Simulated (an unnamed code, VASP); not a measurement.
# SnO2 in VASP and in the unnamed code

```
CELL_PARAMETERS angstrom
4.53494 0.00000 0.00000
0.00000 5.79240 0.00000
0.00000 0.00000 5.01732
ATOMIC_POSITIONS crystal
Sn 0.50000 0.66734 0.75000
Sn 0.00000 0.83266 0.25000
Sn 0.50000 0.33266 0.25000
Sn 0.00000 0.16734 0.75000
O 0.73093 0.60502 0.07769
O 0.23093 0.89498 0.92231
O 0.76907 0.89498 0.57769
O 0.26907 0.60502 0.42231
O 0.73093 0.39498 0.57769
O 0.23093 0.10502 0.42231
O 0.76907 0.10502 0.07769
O 0.26907 0.39498 0.92231
```

Change from the starting cell: volume 10.983 Å^3 an atom, stretch along b over the lengths across it, relative to the relaxed cell 1.0549.

Alike in both runs: task single point; functional LDA; k mesh 6 × 6 × 6; occupations gaussian, width 0.05 eV; no spin polarisation.

```csv
,VASP,unnamed code
version,VASP 6.6.1,unnamed code
potentials or method,"VASP PAW LDA potentials, release 64 (Sn_d, O)","scalar-relativistic, plane waves, PAW"
plane-wave cutoff (eV),520,520
valence electrons in the cell,104,104
```

```csv
,VASP,unnamed code,unnamed code less VASP
gap on the k mesh at the Fermi level (eV),2.22,2.19,-0.032
least direct gap on the mesh (eV),2.23,2.20,-0.033
pressure (GPa),16.1,14.3,-1.77
"traceless stress, the component that is largest in VASP (GPa)",-7.53,-7.34,+0.187
rms of the force components (eV/Å),0.267,0.247,-0.0205
```

The unnamed code warns that its potentials were made for another functional, while VASP's fit it. LDA's correlation is that of Perdew and Zunger in VASP and of Perdew and Wang (1992) in the unnamed code. Atom by atom the forces differ by 0.023 eV/Å (rms over components).

Cost of the runs:

- unnamed code: 24 s of wall time on 4 threads of an Arm Neoverse N1, started by `dft run input.yaml --threads 4 --pin off --max-ram 8192MiB --backend cpu --events-out ev --progress --plain --runs-dir out`.

Each run was timed once on a shared host, so it is rough. A run may also have computed things that aren't shown. The unnamed code was a development build.
